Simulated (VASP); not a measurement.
# HfRu3 in VASP: further runs, part 2 of 2

VASP 6.6.1. The steps go on from the part before.

**3. Single point, PBEsol (atom 3 (Ru) moved 0.02 Å along x)**

File INCAR:

```
SYSTEM = HfRu3
  PREC = Accurate
  ENCUT = 520
  EDIFF = 1E-6
  ISMEAR = 0
  SIGMA = 0.05
  LREAL = .False.
  LASPH = .True.
  NELM = 80
  ALGO = Fast
  ISIF = 2
  LWAVE = .False.
  LCHARG = .True.
  GGA = PS
  LELF = .True.
  LVHAR = .True.
  NBANDS = 34
```

File KPOINTS:

```
regular mesh
0
Gamma
  8 8 8
  0 0 0
```

File POSCAR:

```
HfRu3
1.0
    3.9029708763      0.0000000000      0.0000000000
    0.0000000000      3.9029708763      0.0000000000
    0.0000000000      0.0000000000      3.9029708763
Hf Ru
1 3
Direct
    0.0000000000      0.0000000000      0.0000000000
    0.0000000000      0.5000000000      0.5000000000
    0.5051243016      0.5000000000      0.0000000000
    0.5000000000      0.0000000000      0.5000000000
```

Potentials or basis: VASP PAW PBE potentials, release 64 (Hf_pv, Ru_pv).

The run is started by

```console
cat potpaw_PBE.64/Hf_pv/POTCAR potpaw_PBE.64/Ru_pv/POTCAR > POTCAR
mpirun -np 1 vasp_std > vasp.out
```

OUTCAR:

```text
SYSTEM = HfRu3
   PREC = Accurate
   ENCUT = 520
   EDIFF = 1E-6
   ISMEAR = 0
   LREAL = .False.
   LASPH = .True.
   NELM = 80
   ISIF = 2
   GGA = PS

 ion  position               nearest neighbor table
   1  0.000  0.000  0.000-   3 2.75   3 2.75   4 2.76   2 2.76   4 2.76   2 2.76   2 2.76   2 2.76
                             4 2.76   4 2.76   3 2.77   3 2.77
   2  0.000  0.500  0.500-   3 2.75   3 2.75   4 2.76   1 2.76   1 2.76   1 2.76   4 2.76   1 2.76
                             4 2.76   4 2.76   3 2.77   3 2.77
   3  0.505  0.500  0.000-   1 2.75   2 2.75   2 2.75   1 2.75   4 2.76   4 2.76   4 2.76   4 2.76
                             1 2.77   2 2.77   2 2.77   1 2.77
   4  0.500  0.000  0.500-   1 2.76   2 2.76   1 2.76   2 2.76   1 2.76   2 2.76   1 2.76   2 2.76
                             3 2.76   3 2.76   3 2.76   3 2.76

  LATTYP: Found a simple cubic cell.
 ALAT       =     3.9029708763

  Lattice vectors:

 A1 = (   3.9029708763,   0.0000000000,   0.0000000000)
 A2 = (   0.0000000000,   3.9029708763,   0.0000000000)
 A3 = (   0.0000000000,   0.0000000000,   3.9029708763)

Analysis of symmetry for initial positions (statically):
=====================================================================
 Subroutine PRICEL returns:
 Original cell was already a primitive cell.

 Routine SETGRP: Setting up the symmetry group for a
 simple cubic supercell.

 Subroutine GETGRP returns: Found  4 space group operations
 (whereof  4 operations were pure point group operations)
 out of a pool of 48 trial point group operations.

The static configuration has the point symmetry C_2v.

Analysis of symmetry for dynamics (positions and initial velocities):
=====================================================================
 Subroutine PRICEL returns:
 Original cell was already a primitive cell.

 Routine SETGRP: Setting up the symmetry group for a
 simple cubic supercell.

 Subroutine GETGRP returns: Found  4 space group operations
 (whereof  4 operations were pure point group operations)
 out of a pool of 48 trial point group operations.

The dynamic configuration has the point symmetry C_2v.
[... 120 lines left out ...]
   IALGO  =     68    algorithm
   IMIX   =      4    mixing-type and parameters
     AMIX     =   0.40;   BMIX     =  1.00
     AMIX_MAG =   1.60;   BMIX_MAG =  1.00
  volume/ion in A,a.u.               =      14.86       100.30
  Fermi-wavevector in a.u.,A,eV,Ry     =   1.565599  2.958554 33.349259  2.451101
  Thomas-Fermi vector in A             =   2.668052
   LORBIT       =      0    0 simple, 1 ext, 2 COOP (PROOUT), +10 PAW based schemes
   GGA     = PS    functional components
   LHFCALC =     F    Hartree Fock is set to
   AEXX    =    0.0000 exact exchange contribution
   IVDW    =     0    specifies the selected vdW correction
   LEPSILON=     F    determine dielectric tensor
   LRPA    =     F    only Hartree local field effects (RPA)
 non-spin polarized calculation
 RMM-DIIS sequential band-by-band and
 Gauss-broadening in eV      SIGMA  =   0.05
  energy-cutoff  :      520.00
  volume of cell :       59.45
 maximum number of plane-waves:      1628
 NGX is ok and might be reduce to    30

 number of electron      51.9999988 magnetization

 Free energy of the ion-electron system (eV)
  ---------------------------------------------------
  ext. energy  EPLUGINS =         0.00000000
  ---------------------------------------------------
  free energy    TOTEN  =       -41.73174867 eV

  energy without entropy =      -41.72320147  energy(sigma->0) =      -41.72747507

 E-fermi :  10.0483     XC(G=0): -13.6288

 val. band max:       10.0479970964   @ k =   0.1250   0.1250   0.2500
 cond. band min:      10.0490171535   @ k =   0.2500   0.2500   0.2500
 fundamental gap:      0.0010200571
 Fermi energy:        10.0482688230

 k-point     1 :       0.0000    0.0000    0.0000
  band No.  band energies     occupation
      1     -32.4484      2.00000
      2     -32.4482      2.00000
      3     -32.4479      2.00000
      4     -32.0706      2.00000
      5     -32.0705      2.00000
      6     -32.0705      2.00000
[... 877 lines left out ...]
     33      14.2675      0.00000
     34      15.9827      0.00000

 [... further k-points ...]
[... 5 lines left out ...]
  --------------------------------------------------------------------------------------
  -------------------------------------------------------------------------------------
  Total       -0.2956520     -0.2958525     -0.3115408      0.0000000      0.0000000      0.0000000
  in kB       -7.9671959     -7.9725974     -8.3953649      0.0000000      0.0000000      0.0000000
  external PRESSURE =      -8.1117194 kB  Pullay stress =       0.0000000 kB

 VOLUME and BASIS-vectors are now :
 -----------------------------------------------------------------------------
  energy-cutoff  :      520.00
  volume of cell :       59.45
      direct lattice vectors                 reciprocal lattice vectors
     3.902970876  0.000000000  0.000000000     0.256215081  0.000000000  0.000000000
     0.000000000  3.902970876  0.000000000     0.000000000  0.256215081  0.000000000
     0.000000000  0.000000000  3.902970876     0.000000000  0.000000000  0.256215081

 POSITION                                       TOTAL-FORCE (eV/Angst)
 -----------------------------------------------------------------------------------
      0.00000      0.00000      0.00000         0.121449      0.000000      0.000000
      0.00000      1.95149      1.95149         0.049231      0.000000      0.000000
      1.97149      1.95149      0.00000        -0.163024      0.000000      0.000000
      1.95149      0.00000      1.95149        -0.007656      0.000000      0.000000
 -----------------------------------------------------------------------------------
    total drift:                                0.000116     -0.000000      0.000000

  FREE ENERGIE OF THE ION-ELECTRON SYSTEM (eV)
  ---------------------------------------------------
  free  energy   TOTEN  =       -41.7317486695 eV

  energy  without entropy=      -41.7232014714  energy(sigma->0) =      -41.72747507
```

OSZICAR:

```text
N       E                     dE             d eps       ncg     rms          rms(c)
DAV:   1     0.538163968993E+03    0.53816E+03   -0.30950E+04  8524   0.164E+03
DAV:   2    -0.255830659178E+02   -0.56375E+03   -0.54935E+03  9164   0.498E+02
DAV:   3    -0.439215188107E+02   -0.18338E+02   -0.17675E+02  9516   0.888E+01
DAV:   4    -0.442366695365E+02   -0.31515E+00   -0.31340E+00  9534   0.103E+01
DAV:   5    -0.442431905849E+02   -0.65210E-02   -0.65197E-02  9970   0.141E+00    0.736E+01
RMM:   6    -0.422683464928E+02    0.19748E+01   -0.83599E+00  8517   0.177E+01    0.329E+01
RMM:   7    -0.419727823703E+02    0.29556E+00   -0.20877E+00  8700   0.720E+00    0.199E+01
RMM:   8    -0.417452423270E+02    0.22754E+00   -0.11128E+00  8571   0.657E+00    0.256E+00
RMM:   9    -0.417435702306E+02    0.16721E-02   -0.11889E-01  9471   0.215E+00    0.115E+00
RMM:  10    -0.417353634621E+02    0.82068E-02   -0.29874E-02  8972   0.906E-01    0.780E-01
RMM:  11    -0.417317785641E+02    0.35849E-02   -0.11965E-02  9275   0.532E-01    0.277E-01
RMM:  12    -0.417317897846E+02   -0.11221E-04   -0.21036E-03 10680   0.215E-01    0.194E-01
RMM:  13    -0.417317497510E+02    0.40034E-04   -0.33410E-04 10666   0.917E-02    0.933E-02
RMM:  14    -0.417317449613E+02    0.47897E-05   -0.92870E-05 10048   0.580E-02    0.627E-02
RMM:  15    -0.417317479877E+02   -0.30264E-05   -0.36549E-05 11082   0.266E-02    0.786E-03
RMM:  16    -0.417317486695E+02   -0.68185E-06   -0.55120E-06  8162   0.107E-02
   1 F= -.41731749E+02 E0= -.41727475E+02  d E =-.854720E-02
```

Wall time 2.6 min (1 thread of Intel Xeon Platinum 8488C (Sapphire Rapids), shared host); peak memory 0.32 GiB.

What came out:

```
Free energy            : -41.7317 eV
Pressure               : -0.8 GPa
Largest force          : 0.163 eV/Å
Band gap on the k mesh : zero (bands 26 and 27 overlap by 3.23 eV)
```

Forces in eV/Å, atoms in the order of the input:
```
Hf   0.121  0.000  0.000
Ru   0.049  0.000  0.000
Ru  -0.163  0.000  0.000
Ru  -0.008  0.000  0.000
```

Caveat: the cell differs from its parent crystal (atom 3 (Ru) moved 0.02 Å along x); the PAW data sets were made with another functional, which shifts forces and pressure a little; spin-orbit coupling is left out, which moves the levels of the heavy elements.
